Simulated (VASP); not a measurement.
Here is a VASP 6.6.1 calculation.

Contents of INCAR:

```
SYSTEM = FeO
PREC     = Accurate       ! precision mode
ENCUT    = 600            ! plane-wave cutoff, eV
EDIFF    = 1E-6           ! SCF threshold, eV
ISMEAR   = -1             ! smearing method
SIGMA    = 0.1            ! smearing width, eV
LREAL    = .False.        ! projectors in reciprocal space
LASPH    = .True.         ! aspherical terms in the spheres
NELM     = 200            ! most SCF steps
ALGO     = Normal         ! electronic algorithm
ISIF     = 2              ! what is computed and relaxed
LWAVE    = .False.        ! write WAVECAR
LCHARG   = .False.        ! write CHGCAR
LNONCOLLINEAR= .True.         ! non-collinear magnetism
MAGMOM   = 0 0 3.5 0 0 0  ! initial moments
LORBIT   = 11             ! projections on sites
LSORBIT  = .True.         ! spin-orbit coupling
GGA_COMPAT= .False.      
LORBMOM  = .True.       
LMAXMIX  = 4              ! l up to which the mixer works
GGA      = PS             ! functional
NBANDS   = 26             ! bands
```

File KPOINTS:

```
Automatic mesh
0
Gamma
  7 7 7
  0 0 0
```

The input POSCAR:

```
FeO
1.0
    0.0000000000      2.1554000000      2.1554000000
    2.1554000000      0.0000000000      2.1554000000
    2.1554000000      2.1554000000      0.0000000000
Fe O
1 1
Direct
    0.0000000000      0.0000000000      0.0000000000
    0.5000000000      0.5000000000      0.5000000000
```

Potentials or basis: VASP PAW PBE potentials, release 64 (Fe, O).

The run is started by

```sh
$ cat potpaw_PBE.64/Fe/POTCAR potpaw_PBE.64/O/POTCAR > POTCAR
$ mpirun -np 1 vasp_ncl > vasp.out
```

**Question.** Predict the net moment.

**Answer.** 3.99 μB per cell.

**Question.** Predict the pressure.

**Answer.** -8.3 GPa.

Moments on the atoms (μB; x, y, z):
```
Fe  0.00 0.00 3.60
O   0.00 0.00 0.30
```

Caveat: the k points lie up to 0.36 Å⁻¹ apart; the PAW data sets were made with another functional, which shifts forces and pressure a little; a cell with one magnetic atom can't hold antiferromagnetic order, which such compounds often take.

Timing: the PBEsol single point with spin-orbit coupling behind this (2 atoms in its input) needed 2 min on one MPI rank of Intel Xeon (Emerald Rapids). The host was shared with other jobs.
